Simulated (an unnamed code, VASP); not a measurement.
## Ag in VASP and in the unnamed code

The input INCAR:

```
SYSTEM = Ag
ALGO = Normal ; EDIFF = 1E-8
ENCUT = 520 ; GGA = CA
ISIF = 2 ; ISMEAR = -1
LASPH = .True. ; LCHARG = .False.
LEFG = .True. ; LREAL = .False.
LWAVE = .False. ; NBANDS = 30
NELM = 60 ; PREC = Accurate
SIGMA = 0.08
```

The input KPOINTS:

```
k-points
0
Gamma
  14 14 4
  0 0 0
```

POSCAR

```
Ag
1.0
    2.8471914389      0.0000000000      0.0000000000
   -1.4235957195      2.4657401156      0.0000000000
    0.0000000000      0.0000000000      9.8648482973
Ag
4
Direct
    0.3333333333      0.6666666667      0.2500000000
    0.6666666667      0.3333333333      0.7500000000
    0.0000000000      0.0000000000      0.0000000000
    0.0000000000      0.0000000000      0.5000000000
```

Input for the unnamed code:

```yaml
crystal:
  lattice:
    - [2.8471914389, 0.0, 0.0]
    - [-1.4235957195, 2.4657401156, 0.0]
    - [0.0, 0.0, 9.8648482973]
  atoms:
    - { symbol: Ag, position: [0.3333333333, 0.6666666667, 0.25] }
    - { symbol: Ag, position: [0.6666666667, 0.3333333333, 0.75] }
    - { symbol: Ag, position: [0.0, 0.0, 0.0] }
    - { symbol: Ag, position: [0.0, 0.0, 0.5] }
kpoints:
  mp_grid: { grid: [14, 14, 4] }
scf:
  occupations: { method: fermi_dirac, width: 0.08 }
hamiltonian:
  xc: lda
  pseudopotentials: { kind: paw }
output:
  forces: true
  stress: true
  eigenvalues: true
  efg: { contact_densities: true }
```

Change from the starting cell: volume scaled by 0.96, PAW files.

Alike in both runs: task electric field gradients; functional LDA; k mesh 14 × 14 × 4; occupations fermi-dirac, width 0.08 eV; no spin polarisation.

|  | VASP | unnamed code |
| --- | --- | --- |
| version | VASP 6.6.1 | unnamed code |
| potentials or method | VASP PAW LDA potentials, release 64 (Ag) | PAW with the unnamed code's default frozen-core files, scalar-relativistic |
| plane-wave cutoff (eV) | 520 | 420 |
| valence electrons in the cell | 44 | 76 |

VASP gave:

- pressure (GPa): -7.9
- traceless stress, the component that is largest in VASP (GPa): -3.20
- size of Vzz on the site where it differs most (V/Å²): 11.6

Estimate the unnamed code's values.

pressure (GPa): -8.1; traceless stress, the component that is largest in VASP (GPa): -3.17; size of Vzz on the site where it differs most (V/Å²): 4.9.

LDA's correlation is that of Perdew and Zunger in VASP and of Perdew and Wang (1992) in the unnamed code. VASP's potentials hold 44 valence electrons a cell and the unnamed code's 76, so a difference there can come from the potentials and not from the codes.

How long it took:

|  | VASP | unnamed code |
| --- | --- | --- |
| wall time | not given | 9.5 s |
| run on | 1 core | 1 thread |
| processor | Intel Xeon 8259CL | Arm Neoverse V2 |
| launch command | `mpirun -np 1 vasp_std > vasp.out` | `dft run input.yaml --threads 1 --pin off --max-ram 6144MiB --backend cpu --events-out ev --progress --plain --runs-dir out` |

Each time is that of a single run on a shared host, so it is rough. A time includes anything else that the run computed. The unnamed code was a development build.
